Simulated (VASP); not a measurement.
Wanted: the native input for a VASP 6.6.1 run.

- Task: single point
- Functional: PBE
- Potentials or basis: VASP PAW PBE potentials, release 64 (Sn_d, Ta_pv)
- Cutoff: 400 eV
- k mesh: 3 × 3 × 3
- Occupations: fermi-dirac, width 0.05 eV
- Spin: no spin polarisation
- Dipole correction: no
- Further INCAR settings: ALGO = Normal; EDIFF = 1e-06; NBANDS = 50

The structure of Ta5Sn2 lies in POSCAR:

```
Ta5Sn2
1.0
    5.3179060000      0.0000000000      0.0000000000
    0.0000000000      5.3179060000      0.0000000000
    0.0000000000      0.0000000000      5.3179060000
Sn Ta
2 5
Direct
    0.0165960060      0.0069689084     -0.0670910693
    0.5611990885      0.4931230450      0.4790701453
    0.1041018777     -0.2484141314      0.3917156490
    0.5110904555      0.7501206302     -0.0156067069
    0.6775236343     -0.0025972629      0.5121767854
    0.5036533177      0.2500941160     -0.0083324151
   -0.0164711448      0.5028121971      0.8167949941
```

The input as run:

INCAR

```
ALGO = Normal
EDIFF = 1E-6
ENCUT = 400
GGA = PE
GGA_COMPAT = False
ISIF = 2
ISMEAR = -1
LASPH = True
LCHARG = False
LREAL = False
LWAVE = False
NBANDS = 50
NELM = 120
PREC = Accurate
SIGMA = 0.05
```

KPOINTS

```
k-points
0
Gamma
  3 3 3
```

Potentials or basis: VASP PAW PBE potentials, release 64 (Sn_d, Ta_pv).

Command:

```bash
$ cat potpaw_PBE.64/Sn_d/POTCAR potpaw_PBE.64/Ta_pv/POTCAR > POTCAR
$ mpirun -np 1 vasp_std > vasp.out
```

Results of the run:

| Property | Result |
| --- | --- |
| Pressure | 0.9 GPa |
| Largest force | 0.022 eV/Å |
| Band gap on the k mesh | zero (an odd number of electrons rules out a gap without spin polarisation) |

Caveat: the k points lie up to 0.39 Å⁻¹ apart, too coarse for converged energies and pressures of a metal; spin-orbit coupling is left out, which moves the levels of the heavy elements.

Run time: 97 s on 1 thread of AMD EPYC (Zen 3), with other jobs on the host, peak memory 0.2 GiB.
